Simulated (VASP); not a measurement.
# InW16S36 (a cell with a defect) in VASP: single point with PBE

Aim: the single point of InW16S36 (a cell with a defect) with PBE.

All numbers are computed with VASP 6.6.1; they aren't measurements. Logs are shortened: lines on timing, memory, paths and dates and some standing lists are left out, and cuts for length are marked.

## 1. The cell of the first run

The cell holds a defect, 53 atoms: a = 9.381 Å, b = 9.381 Å, c = 12.165 Å, α = 90.00°, β = 90.00°, γ = 120.00°.

## 2. Single point, PBE, collinear spin

INCAR reads:

```
SYSTEM = InW16S36
  PREC = Accurate
  ENCUT = 400
  EDIFF = 1E-6
  ISMEAR = -1
  SIGMA = 0.01
  LREAL = Auto
  LASPH = .TRUE.
  NELM = 200
  ALGO = Normal
  ISIF = 2
  LWAVE = .FALSE.
  LCHARG = .TRUE.
  ISPIN = 2
  MAGMOM = 0.019 0.019 0.019 0.019 0.019 0.019 0.019 0.019 0.019 0.019 0.019 0.019 0.019 0.019 0.019 0.019 0.019 0.019 0.019 0.019 0.019 0.019 0.019 0.019 0.019 0.019 0.019 0.019 0.019 0.019 0.019 0.019 0.019 0.019 0.019 0.019 0.019 0.019 0.019 0.019 0.019 0.019 0.019 0.019 0.019 0.019 0.019 0.019 0.019 0.019 0.019 0.019 0.019
  LORBIT = 11
  NUPDOWN = 1.0
  LMAXMIX = 4
  GGA = PE
  LELF = .TRUE.
  LVHAR = .TRUE.
  NBANDS = 262
  NELECT = 457.0
  GGA_COMPAT = .FALSE.
```

KPOINTS reads:

```
Automatic mesh
0
G
  1 1 1
  0 0 0
```

POSCAR reads:

```
InW16S36
1.0
    9.3812494600     -0.0000000900      0.0000000000
   -4.6906246600      8.1244004000      0.0000000000
    0.0000000000      0.0000000000     12.1647637100
W In S
16 1 36
Direct
    0.1104919851      0.2230242136      0.2504267302
    0.1090878133      0.5557986790      0.2504449797
    0.2171563807      0.4537628426      0.7504167132
    0.1090906782      0.8899786635      0.2504337176
    0.2083094895      0.7684714824      0.7504500061
    0.4431251904      0.2237618717      0.2504292786
    0.5789014804      0.1262525235      0.7504617613
    0.4417922589      0.5576268791      0.2504313337
    0.4425062304      0.8894327808      0.2504370880
    0.5464715109      0.7798288781      0.7504446628
    0.7763597259      0.2224375930      0.2504468704
    0.8855984431      0.0999346462      0.7504148225
    0.7753954371      0.5563421111      0.2504189208
    0.8914828585      0.4308187568      0.7504483620
    0.7744648008      0.8887201165      0.2504302650
    0.8573539134      0.7469949508      0.7504631588
    0.2667586902      0.1153532541      0.7504911906
    0.1204355312      0.2220270939      0.6249476916
    0.2216997304      0.1120858125      0.1215120191
    0.1204183437      0.2220131852      0.8759184522
    0.2216999625      0.1120924591      0.3793523746
    0.1056163267      0.5554448067      0.6169883098
    0.2198808219      0.4447556548      0.1215604376
    0.1056457623      0.5553972955      0.8838764366
    0.2198898658      0.4447434693      0.3793141495
    0.0815099063      0.8645052757      0.6211108724
    0.2199177205      0.7785613348      0.1221273208
    0.0815144450      0.8644282238      0.8798720021
    0.2199150712      0.7785703201      0.3787585283
    0.5216742309      0.2916803617      0.6190818975
    0.5538951061      0.1120908627      0.1219690769
    0.5217172979      0.2916867621      0.8820207491
    0.5538785222      0.1120907396      0.3789129086
    0.4334096895      0.5570691763      0.6236377607
    0.5529214812      0.4466691535      0.1225091613
    0.4334102131      0.5570881316      0.8771768408
    0.5529309007      0.4466530293      0.3783517798
    0.4365274739      0.8980396928      0.6233121482
    0.5529595685      0.7788121878      0.1211553332
    0.4365323699      0.8980531092      0.8776083329
    0.5529567605      0.7788020947      0.3797141572
    0.7896439452      0.2143579816      0.6175637422
    0.8879429266      0.1112250794      0.1221070985
    0.7896727310      0.2143381647      0.8832922904
    0.8879552322      0.1112194175      0.3787695437
    0.7588840096      0.5250426934      0.6191811185
    0.8867006447      0.4448194207      0.1223931706
    0.7589686225      0.5250884814      0.8818191833
    0.8866940264      0.4448383760      0.3784857733
    0.7657590678      0.8755106492      0.6230808243
    0.8861895685      0.7781832220      0.1220714216
    0.7657866538      0.8755835162      0.8777936222
    0.8861736686      0.7781590971      0.3787894373
```

Potentials or basis: VASP PAW PBE potentials, release 64 (W_sv, In_d, S).

Started as:

```sh
cat potpaw_PBE.64/W_sv/POTCAR potpaw_PBE.64/In_d/POTCAR potpaw_PBE.64/S/POTCAR > POTCAR
mpirun -np 1 vasp_gam > vasp.out
```

OUTCAR:

```text
SYSTEM = InW16S36
   PREC = Accurate
   ENCUT = 400
   EDIFF = 1E-6
   ISMEAR = -1
   LREAL = Auto
   LASPH = .TRUE.
   NELM = 200
   ISIF = 2
   ISPIN = 2
   LORBIT = 11
   NUPDOWN = 1.0
   GGA = PE
   NELECT = 457.0

 ion  position               nearest neighbor table
   1  0.110  0.223  0.250-  23 2.39  25 2.39  43 2.39  45 2.39  19 2.39  21 2.39   6 3.12   4 3.12
                             8 3.12   2 3.13  11 3.13  15 3.14
   2  0.109  0.556  0.250-  49 2.39  47 2.39  23 2.39  25 2.39  27 2.39  29 2.39   8 3.11  11 3.12
                             1 3.13   9 3.13  13 3.13   4 3.14
   3  0.217  0.454  0.750-  36 2.34  34 2.34  24 2.37  22 2.37  18 2.43  20 2.43  14 2.95   5 2.99
                            10 3.07  12 3.22  17 3.43
   4  0.109  0.890  0.250-  27 2.39  29 2.39  19 2.39  21 2.39  51 2.39  53 2.39   1 3.12  13 3.13
                             9 3.13   6 3.13  15 3.13   2 3.14
   5  0.208  0.768  0.750-  24 2.37  22 2.37  26 2.40  28 2.40  38 2.42  40 2.42   3 2.99  17 3.02
                            14 3.07  10 3.12  16 3.20   7 3.42
   6  0.443  0.224  0.250-  19 2.39  21 2.39  37 2.39  35 2.39  31 2.39  33 2.39   1 3.12  13 3.12
                            11 3.13   4 3.13   9 3.13   8 3.14
   7  0.579  0.126  0.750-  44 2.36  42 2.36  40 2.43  38 2.43  30 2.47  32 2.47  17 2.88  14 2.90
                            12 3.01  10 3.11   5 3.42
   8  0.442  0.558  0.250-  35 2.38  37 2.38  41 2.39  39 2.39  23 2.39  25 2.39   9 3.11   2 3.11
                            15 3.11   1 3.12  13 3.14   6 3.14
   9  0.443  0.889  0.250-  39 2.39  41 2.39  27 2.39  29 2.39  31 2.39  33 2.39   8 3.11  15 3.12
[... 18 lines left out ...]
  19  0.222  0.112  0.122-   6 2.39   4 2.39   1 2.39
  20  0.120  0.222  0.876-   3 2.43  12 2.44  17 2.57
  21  0.222  0.112  0.379-   6 2.39   4 2.39   1 2.39
  22  0.106  0.555  0.617-   5 2.37   3 2.37  14 2.39
  23  0.220  0.445  0.122-   1 2.39   2 2.39   8 2.39
[... 8 lines left out ...]
  32  0.522  0.292  0.882-  48 2.21   7 2.47  17 2.66
  33  0.554  0.112  0.379-   6 2.39  11 2.39   9 2.39
  34  0.433  0.557  0.624-   3 2.34  10 2.38
  35  0.553  0.447  0.123-   8 2.38  13 2.39   6 2.39
  36  0.433  0.557  0.877-   3 2.34  10 2.38
  37  0.553  0.447  0.378-   8 2.38  13 2.39   6 2.39
  38  0.437  0.898  0.623-  10 2.41   5 2.42   7 2.43
  39  0.553  0.779  0.121-   9 2.39   8 2.39  15 2.39
  40  0.437  0.898  0.878-  10 2.41   5 2.42   7 2.43
  41  0.553  0.779  0.380-   9 2.39   8 2.39  15 2.39
  42  0.790  0.214  0.618-  12 2.35   7 2.36  14 2.39
[... 9 lines left out ...]
  52  0.766  0.876  0.878-  10 2.36  16 2.37  12 2.39
  53  0.886  0.778  0.379-  13 2.38  15 2.39   4 2.39

  LATTYP: Found a hexagonal cell.
 ALAT       =     9.3812494600
 C/A-ratio  =     1.2967103968

  Lattice vectors:

 A1 = (   9.3812494600,  -0.0000000900,   0.0000000000)
 A2 = (  -4.6906246600,   8.1244004000,   0.0000000000)
 A3 = (   0.0000000000,   0.0000000000,  12.1647637100)

Analysis of symmetry for initial positions (statically):
=====================================================================
 Subroutine PRICEL returns:
[... 266 lines left out ...]
 cond. band min:       8.7016888992   @ k =   0.0000   0.0000   0.0000
 fundamental gap:      0.0008904775
 Fermi energy:         8.7009902934

 spin component 1

 k-point     1 :       0.0000    0.0000    0.0000
  band No.  band energies     occupation
      1     -67.0523      1.00000
      2     -67.0438      1.00000
      3     -67.0380      1.00000
      4     -67.0368      1.00000
      5     -67.0313      1.00000
      6     -67.0274      1.00000
[... 232 lines left out ...]
    239       9.4039      0.00000
    240       9.4112      0.00000
 Fermi energy:         8.2146235487

 spin component 2

 k-point     1 :       0.0000    0.0000    0.0000
  band No.  band energies     occupation
      1     -67.0045      1.00000
      2     -66.9951      1.00000
      3     -66.9896      1.00000
      4     -66.9892      1.00000
      5     -66.9823      1.00000
      6     -66.9789      1.00000
[... 232 lines left out ...]
    239       9.4614      0.00000
    240       9.4686      0.00000
 [bands above 240 left out]

------------------------ aborting loop because EDIFF is reached ----------------------------------------

  FORCE on cell =-STRESS in cart. coord.  units (eV):
  Direction    XX          YY          ZZ          XY          YZ          ZX
  --------------------------------------------------------------------------------------
  -------------------------------------------------------------------------------------
  Total      119.6540549    102.6218159     84.8807377     -3.1743072     -0.0086409      0.0105913
  in kB      206.7675228    177.3350571    146.6776858     -5.4853438     -0.0149319      0.0183022
  external PRESSURE =     176.9267552 kB  Pullay stress =       0.0000000 kB

 VOLUME and BASIS-vectors are now :
 -----------------------------------------------------------------------------
  energy-cutoff  :      400.00
  volume of cell :      927.16
      direct lattice vectors                 reciprocal lattice vectors
     9.381249460 -0.000000090  0.000000000     0.106595610  0.061543003  0.000000000
    -4.690624660  8.124400400  0.000000000     0.000000001  0.123086007  0.000000000
     0.000000000  0.000000000 12.164763710     0.000000000  0.000000000  0.082204638

 POSITION                                       TOTAL-FORCE (eV/Angst)
 -----------------------------------------------------------------------------------
     -0.00957      1.81194      3.04638        -0.002306      0.000547      0.002132
     -1.58366      4.51553      3.04660         0.002850     -0.003678     -0.001189
     -0.09123      3.68655      9.12864         0.005677     -0.007173     -0.000697
     -3.15115      7.23054      3.04647         0.000046      0.000455      0.001993
     -1.65041      6.24337      9.12905        -0.011368      0.009239      0.002576
      3.10748      1.81793      3.04641         0.001350      0.002648     -0.000283
[... 45 lines left out ...]
      3.07700      7.11359     10.67815         0.003437     -0.002189      0.007682
      4.66336      6.32208      4.60788        -0.000049      0.000456      0.008523
 -----------------------------------------------------------------------------------
    total drift:                                0.002405     -0.003039     -0.002031

  FREE ENERGIE OF THE ION-ELECTRON SYSTEM (eV)
  ---------------------------------------------------
  free  energy   TOTEN  =      -357.2470931713 eV

  energy  without entropy=     -357.2325577740  energy(sigma->0) =     -357.23982547

 total charge

# of ion       s       p       d       tot
------------------------------------------
    1        2.328   6.342   3.499  12.170
    2        2.328   6.343   3.501  12.172
    3        2.335   6.351   3.468  12.155
    4        2.328   6.342   3.497  12.168
    5        2.337   6.333   3.453  12.122
    6        2.329   6.343   3.500  12.171
[... 45 lines left out ...]
   52        1.358   2.406   0.000   3.763
   53        1.363   2.398   0.000   3.761
--------------------------------------------------
tot         87.065 188.266  65.934 341.265

 magnetization (x)

# of ion       s       p       d       tot
------------------------------------------
    1        0.009   0.001   0.091   0.100
    2        0.008   0.001   0.092   0.100
    3       -0.000  -0.000   0.001   0.001
    4        0.009   0.001   0.092   0.101
    5       -0.000   0.000   0.003   0.003
    6        0.008   0.001   0.094   0.103
[... 45 lines left out ...]
   52       -0.000   0.000   0.000   0.000
   53       -0.000  -0.003   0.000  -0.003
--------------------------------------------------
tot          0.071  -0.057   0.827   0.841
```

It took 29 min on 1 thread of Intel Xeon 8259CL, shared host; peak memory 0.98 GiB.

Results:

| Property | Result |
| --- | --- |
| Free energy | -357.2471 eV |
| Largest force | 0.056 eV/Å |
| Net moment | 1.00 μB per cell |
| Site moments | W +0.10, +0.00, -0.00, +0.09, +0.11 (each value once); In -0.00; S -0.00, +0.00 (each value once) μB |
| Valence electrons inside the program's atomic spheres | W 12.17, 12.15, 12.12, 12.18, 12.19, 12.13 (each value once); In 11.52; S 3.76, 3.77, 3.69 (each value once) |

Forces on the atoms (eV/Å):
```
W   -0.002  0.001  0.002
W    0.003 -0.004 -0.001
W    0.006 -0.007 -0.001
W    0.000  0.000  0.002
W   -0.011  0.009  0.003
W    0.001  0.003  0.000
W   -0.003 -0.017  0.002
W    0.002 -0.002  0.000
W    0.004  0.000  0.001
W    0.001  0.003  0.000
W   -0.002  0.000 -0.002
W    0.005  0.008 -0.001
W   -0.003 -0.004  0.002
W    0.001  0.001 -0.001
W   -0.003  0.000  0.001
W    0.001  0.008  0.005
In  -0.011 -0.004  0.001
S    0.006 -0.002 -0.014
S    0.000  0.000 -0.009
S    0.005  0.000  0.012
S    0.001  0.000  0.009
S    0.001  0.001 -0.007
S    0.001  0.000 -0.009
S    0.000  0.003  0.008
S    0.000  0.000  0.009
S    0.000  0.002 -0.015
S    0.000  0.001 -0.009
S   -0.003  0.001  0.011
S    0.000  0.001  0.008
S    0.022  0.051 -0.010
S    0.000  0.000 -0.012
S    0.027  0.048  0.004
S    0.000  0.000  0.011
S   -0.003 -0.002  0.005
S    0.000 -0.001 -0.009
S    0.000 -0.006  0.000
S    0.000  0.000  0.009
S   -0.002  0.001 -0.012
S   -0.001 -0.001 -0.011
S   -0.001 -0.002  0.010
S    0.000  0.000  0.010
S    0.000  0.000 -0.005
S    0.000  0.001 -0.010
S    0.001  0.002  0.009
S    0.000  0.000  0.009
S   -0.023 -0.044 -0.020
S    0.000  0.000 -0.009
S   -0.024 -0.048  0.014
S   -0.001  0.000  0.008
S    0.003  0.001 -0.008
S    0.000  0.000 -0.008
S    0.003 -0.002  0.008
S    0.000  0.000  0.009
```

Caveat: the k points lie up to 0.77 Å⁻¹ apart; the cell carries a net charge on a neutralising background, which shifts energy and pressure; the cell is charged against a uniform background, so pressure and absolute levels hang on convention; spin-orbit coupling is left out, which moves the levels of the heavy elements; the total moment is fixed, so each spin has its own Fermi level and the state may be an excited one.
